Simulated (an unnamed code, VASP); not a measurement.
Two plane-wave programs on WS2

```
W S
1.0
     1.57900    0.91164    6.16333
    -1.57900    0.91164    6.16333
     0.00000   -1.82327    6.16333
W S
1 2
Direct
  0.00000 0.00000 0.00000
  0.24970 0.24970 0.24970
  0.41900 0.41900 0.41900
```

Alike in both runs: task single point; functional LDA; k mesh 11 × 11 × 11; no spin polarisation.

```csv
,VASP,unnamed code
version,VASP 6.6.1,unnamed code
potentials or method,"VASP PAW LDA potentials, release 64 (W_sv, S), cutoff 500 eV","plane waves, PAW"
occupations,"methfessel-paxton of order 1, width 0.1 eV","cold, width 0.1 eV"
valence electrons in the cell,26,26
```

|  | VASP | unnamed code | unnamed code less VASP |
| --- | --- | --- | --- |
| pressure (GPa) | -3.3 | -3.7 | -0.38 |
| traceless stress, the component that is largest in VASP (GPa) | 0.34 | 0.32 | -0.018 |

LDA's correlation is that of Perdew and Zunger in VASP and of Perdew and Wang (1992) in the unnamed code.

Neither program's run includes spin-orbit coupling.
